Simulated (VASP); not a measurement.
# PtSe in VASP: a series of runs

The runs below take PtSe through single point, with PBE.

All numbers are computed with VASP 6.6.1; they aren't measurements. Logs are shortened: lines on timing, memory, paths and dates and some standing lists are left out, and cuts for length are marked.

### 1 The cell of the first run

It takes space group F-43m (No. 216, cubic). The conventional cell has a = 5.951 Å, b = 5.951 Å, c = 5.951 Å, α = 90.00°, β = 90.00°, γ = 90.00°. Pt (site symmetry -43m) has 4 Se at 2.58 Å within 3.4 Å. Within 3.4 Å of Se (site symmetry -43m) lie 4 Pt at 2.58 Å.

### 2 Single point, PBE (26.34 Å³/atom)

File INCAR:

```
ALGO = Normal
EDIFF = 1E-6
ENCUT = 500
GGA = PE
GGA_COMPAT = False
ISIF = 2
ISMEAR = -1
LASPH = True
LCHARG = False
LREAL = False
LWAVE = False
NBANDS = 15
NELM = 120
PREC = Accurate
SIGMA = 0.05
```

File KPOINTS:

```
k-points
0
Gamma
  8 8 8
```

File POSCAR:

```
PtSe
1.0
    0.0000000000      2.9754411125      2.9754411125
    2.9754411125      0.0000000000      2.9754411125
    2.9754411125      2.9754411125      0.0000000000
Pt Se
1 1
Direct
    0.0000000000      0.0000000000      0.0000000000
    0.2500000000      0.2500000000      0.2500000000
```

Potentials or basis: VASP PAW PBE potentials, release 64 (Pt, Se).

Run with:

```console
$ cat potpaw_PBE.64/Pt/POTCAR potpaw_PBE.64/Se/POTCAR > POTCAR
$ mpirun -np 1 vasp_std > vasp.out
```

OUTCAR:

```text
EDIFF = 1E-6
   ENCUT = 500
   GGA = PE
   ISIF = 2
   ISMEAR = -1
   LASPH = True
   LREAL = False
   NELM = 120
   PREC = Accurate

 ion  position               nearest neighbor table
   1  0.000  0.000  0.000-   2 2.58   2 2.58   2 2.58   2 2.58
   2  0.250  0.250  0.250-   1 2.58   1 2.58   1 2.58   1 2.58

  LATTYP: Found a face centered cubic cell.
 ALAT       =     5.9508822250

  Lattice vectors:

 A1 = (   0.0000000000,   2.9754411125,   2.9754411125)
 A2 = (   2.9754411125,   0.0000000000,   2.9754411125)
 A3 = (   2.9754411125,   2.9754411125,   0.0000000000)

Analysis of symmetry for initial positions (statically):
=====================================================================
 Subroutine PRICEL returns:
 Original cell was already a primitive cell.

 Routine SETGRP: Setting up the symmetry group for a
 face centered cubic supercell.

 Subroutine GETGRP returns: Found 24 space group operations
 (whereof 24 operations were pure point group operations)
 out of a pool of 48 trial point group operations.

The static configuration has the point symmetry T_d .

Analysis of symmetry for dynamics (positions and initial velocities):
=====================================================================
 Subroutine PRICEL returns:
 Original cell was already a primitive cell.

 Routine SETGRP: Setting up the symmetry group for a
 face centered cubic supercell.

 Subroutine GETGRP returns: Found 24 space group operations
 (whereof 24 operations were pure point group operations)
 out of a pool of 48 trial point group operations.

The dynamic configuration has the point symmetry T_d .

 Subroutine INISYM returns: Found 24 space group operations
 (whereof 24 operations are pure point group operations),
 and found     1 'primitive' translations

----------------------------------------------------------------------------------------

                                     Primitive cell

  volume of cell :      52.6846

  direct lattice vectors                    reciprocal lattice vectors
     0.000000000  2.975441112  2.975441112    -0.168042311  0.168042311  0.168042311
     2.975441112  0.000000000  2.975441112     0.168042311 -0.168042311  0.168042311
     2.975441112  2.975441112  0.000000000     0.168042311  0.168042311 -0.168042311

  length of vectors
     4.207909175  4.207909175  4.207909175     0.291057820  0.291057820  0.291057820

  position of ions in fractional coordinates (direct lattice)
     0.000000000  0.000000000  0.000000000
     0.250000000  0.250000000  0.250000000

  ion indices of the primitive-cell ions
   primitive index   ion index
                 1           1
                 2           2

----------------------------------------------------------------------------------------

 KPOINTS: k-points

Automatic generation of k-mesh.
 Grid dimensions read from file:
 generate k-points for:    8    8    8

 Generating k-lattice:

  Cartesian coordinates                     Fractional coordinates (reciprocal lattice)
    -0.021005289  0.021005289  0.021005289     0.125000000  0.000000000  0.000000000
     0.021005289 -0.021005289  0.021005289     0.000000000  0.125000000  0.000000000
     0.021005289  0.021005289 -0.021005289     0.000000000  0.000000000  0.125000000

  Length of vectors
     0.036382228  0.036382228  0.036382228

  Shift w.r.t. Gamma in fractional coordinates (k-lattice)
     0.000000000  0.000000000  0.000000000

 Subroutine IBZKPT returns following result:
 ===========================================

 Found     29 irreducible k-points:

 Following reciprocal coordinates:
            Coordinates               Weight
  0.000000  0.000000  0.000000      1.000000
  0.125000  0.000000  0.000000      8.000000
  0.250000  0.000000  0.000000      8.000000
  0.375000  0.000000  0.000000      8.000000
  0.500000  0.000000  0.000000      4.000000
  0.125000  0.125000  0.000000      6.000000
[... 16 lines left out ...]
  0.500000  0.250000  0.125000     48.000000
 -0.375000  0.250000  0.125000     24.000000
 [... further k-points ...]
   k-points           NKPTS =     29   k-points in BZ     NKDIM =     29   number of bands    NBANDS=     15
   number of dos      NEDOS =    301   number of ions     NIONS =      2
   total plane-waves  NPLWV =  32768
   dimension x,y,z NGX =    32 NGY =   32 NGZ =   32
   dimension x,y,z NGXF=    64 NGYF=   64 NGZF=   64
   ions per type =               1   1
   NGX,Y,Z   is equivalent  to a cutoff of  12.64, 12.64, 12.64 a.u.
   NGXF,Y,Z  is equivalent  to a cutoff of  25.29, 25.29, 25.29 a.u.
 SYSTEM =  unknown system
   PREC   = accura    normal or accurate (medium, high low for compatibility)
   ISTART =      0    job   : 0-new  1-cont  2-samecut
   ICHARG =      2    charge: 1-file 2-atom 10-const
   ISPIN  =      1    spin polarized calculation?
   LNONCOLLINEAR =      F non collinear calculations
   LSORBIT =      F    spin-orbit coupling
   LASPH  =      T    aspherical Exc in radial PAW
   ENCUT  =  500.0 eV  36.75 Ry    6.06 a.u.   7.67  7.67  7.67*2*pi/ulx,y,z
   NELM   =    120;   NELMIN=  2; NELMDL= -5     # of ELM steps
   EDIFF  = 0.1E-05   stopping-criterion for ELM
   LREAL  =      F    real-space projection
   EDIFFG = 0.1E-04   stopping-criterion for IOM
   NSW    =      0    number of steps for IOM
   IBRION =     -1    ionic relax: 0-MD 1-quasi-New 2-CG
   NFREE  =      0    steps in history (QN), initial steepest desc. (CG)
   ISIF   =      2    stress and relaxation
   ISYM   =      2    0-nonsym 1-usesym 2-fastsym
   POTIM  = 0.5000    time-step for ionic-motion
   TEBEG  =    0.0;   TEEND  =   0.0 temperature during run
   PSTRESS=    0.0 pullay stress
   NELECT =      16.0000    total number of electrons
   NUPDOWN=      -1.0000    fix difference up-down
   EMIN   =  10.00;   EMAX   =-10.00  energy-range for DOS
   EFERMI =   0.00;   METHOD = LEGACY
   ISMEAR =    -1;   SIGMA  =   0.05  broadening in eV -4-tet -1-fermi 0-gaus
   EFERMI_NEDOS =   21; number of points for ismear=-14 and -15
   IALGO  =     38    algorithm
   IMIX   =      4    mixing-type and parameters
     AMIX     =   0.40;   BMIX     =  1.00
     AMIX_MAG =   1.60;   BMIX_MAG =  1.00
  volume/ion in A,a.u.               =      26.34       177.77
  Fermi-wavevector in a.u.,A,eV,Ry     =   1.100407  2.079468 16.475244  1.210896
  Thomas-Fermi vector in A             =   2.236818
   LORBIT       =      0    0 simple, 1 ext, 2 COOP (PROOUT), +10 PAW based schemes
   GGA     = PE    functional components
   LHFCALC =     F    Hartree Fock is set to
   AEXX    =    0.0000 exact exchange contribution
   IVDW    =     0    specifies the selected vdW correction
   LEPSILON=     F    determine dielectric tensor
   LRPA    =     F    only Hartree local field effects (RPA)
 non-spin polarized calculation
  energy-cutoff  :      500.00
  volume of cell :       52.68
 maximum number of plane-waves:      1363
   NGX = 15   NGY = 15   NGZ = 15

 number of electron      15.9999999 magnetization

 Free energy of the ion-electron system (eV)
  ---------------------------------------------------
  ext. energy  EPLUGINS =         0.00000000
  ---------------------------------------------------
  free energy    TOTEN  =        -9.34565119 eV

  energy without entropy =       -9.32512593  energy(sigma->0) =       -9.33538856

 E-fermi :   3.6028     XC(G=0):  -9.4252

 val. band max:        3.5893486753   @ k =  -0.3750   0.1250   0.0000
 cond. band min:       3.6166448577   @ k =  -0.2500   0.3750   0.1250
 fundamental gap:      0.0272961825
 Fermi energy:         3.6027745244

 k-point     1 :       0.0000    0.0000    0.0000
  band No.  band energies     occupation
      1     -10.3238      2.00000
      2      -1.0660      2.00000
      3      -1.0660      2.00000
      4      -1.0660      2.00000
      5       1.2964      2.00000
      6       1.2964      2.00000
      7       4.0667      0.00019
      8       5.4800      0.00000
      9       5.4800      0.00000
     10       5.4800      0.00000
     11      10.2330      0.00000
     12      10.2330      0.00000
     13      10.2330      0.00000
     14      13.9326      0.00000
     15      16.2650      0.00000

 k-point     2 :       0.1250    0.0000    0.0000
  band No.  band energies     occupation
      1     -10.2547      2.00000
      2      -1.1913      2.00000
      3      -1.0179      2.00000
      4      -1.0179      2.00000
      5       1.2833      2.00000
      6       1.2833      2.00000
      7       3.8800      0.00779
      8       5.2983      0.00000
      9       5.2983      0.00000
     10       5.5134      0.00000
     11       9.8373      0.00000
     12      10.4619      0.00000
     13      10.4619      0.00000
     14      14.7590      0.00000
     15      15.2895      0.00000

 k-point     3 :       0.2500    0.0000    0.0000
  band No.  band energies     occupation
      1     -10.0819      2.00000
      2      -1.4185      2.00000
      3      -0.9075      2.00000
      4      -0.9075      2.00000
      5       1.2870      2.00000
      6       1.2870      2.00000
      7       3.0144      1.99998
      8       4.8551      0.00000
      9       4.8551      0.00000
     10       5.8590      0.00000
     11       9.8353      0.00000
     12      10.9070      0.00000
     13      10.9070      0.00000
     14      14.3599      0.00000
     15      14.9543      0.00000
[... 343 lines left out ...]
 k-point    23 :       0.5000    0.2500    0.1250
  band No.  band energies     occupation
      1      -9.8016      2.00000
      2      -1.5291      2.00000
      3      -0.8468      2.00000
      4      -0.6004      2.00000
      5       1.2120      2.00000
      6       1.3946      2.00000
      7       2.0513      2.00000
      8       3.0952      1.99992
      9       3.9966      0.00076
     10       7.5789      0.00000
     11       9.8603      0.00000
     12      10.4816      0.00000
     13      12.3088      0.00000
     14      14.3624      0.00000
     15      16.2172      0.00000

 k-point    24 :      -0.3750    0.2500    0.1250
  band No.  band energies     occupation
      1      -9.7385      2.00000
      2      -1.4268      2.00000
      3      -0.9264      2.00000
      4      -0.5424      2.00000
      5       1.1653      2.00000
      6       1.3864      2.00000
      7       1.7803      2.00000
      8       3.0308      1.99998
      9       3.7444      0.11110
     10       7.6570      0.00000
     11      10.0393      0.00000
     12      10.9338      0.00000
     13      12.4823      0.00000
     14      14.3191      0.00000
     15      15.7777      0.00000

 [... further k-points ...]

------------------------ aborting loop because EDIFF is reached ----------------------------------------

  FORCE on cell =-STRESS in cart. coord.  units (eV):
  Direction    XX          YY          ZZ          XY          YZ          ZX
  --------------------------------------------------------------------------------------
  -------------------------------------------------------------------------------------
  Total       -2.9002941     -2.9002941     -2.9002941      0.0000000      0.0000000      0.0000000
  in kB      -88.1999911    -88.1999911    -88.1999911      0.0000000      0.0000000      0.0000000
  external PRESSURE =     -88.1999911 kB  Pullay stress =       0.0000000 kB

 VOLUME and BASIS-vectors are now :
 -----------------------------------------------------------------------------
  energy-cutoff  :      500.00
  volume of cell :       52.68
      direct lattice vectors                 reciprocal lattice vectors
     0.000000000  2.975441112  2.975441112    -0.168042311  0.168042311  0.168042311
     2.975441112  0.000000000  2.975441112     0.168042311 -0.168042311  0.168042311
     2.975441112  2.975441112  0.000000000     0.168042311  0.168042311 -0.168042311

 POSITION                                       TOTAL-FORCE (eV/Angst)
 -----------------------------------------------------------------------------------
      0.00000      0.00000      0.00000         0.000000      0.000000      0.000000
      1.48772      1.48772      1.48772        -0.000000     -0.000000     -0.000000
 -----------------------------------------------------------------------------------
    total drift:                               -0.000000     -0.000000     -0.000000

  FREE ENERGIE OF THE ION-ELECTRON SYSTEM (eV)
  ---------------------------------------------------
  free  energy   TOTEN  =        -9.3456511934 eV

  energy  without entropy=       -9.3251259330  energy(sigma->0) =       -9.33538856
```

It took 13 s on 1 thread of Intel Xeon 8481C, shared host; peak memory 0.18 GiB.

What came out:

| Property | Result |
| --- | --- |
| Free energy | -9.3457 eV |
| Pressure | -8.8 GPa |
| Band gap on the k mesh | zero (bands 8 and 9 overlap by 2.88 eV) |

Levels at points of the mesh, in eV from the Fermi level:
```
           k point  band 6  band 7  band 8  band 9  band 10  band 11
(0.00, 0.00, 0.00)   -2.31    0.46    1.88    1.88     1.88     6.63
(0.50, 0.00, 0.00)   -2.18   -2.02    0.56    0.56     2.57     7.60
(0.50, 0.50, 0.00)   -2.02   -2.00   -1.00   -1.00     4.33     4.71
```

Caveat: the cell stands under tension; spin-orbit coupling is left out, which moves the levels of the heavy elements.

(Continued in part 2 of 2.)

The gap in the log of VASP goes by the Fermi energy; the results here count the filled bands.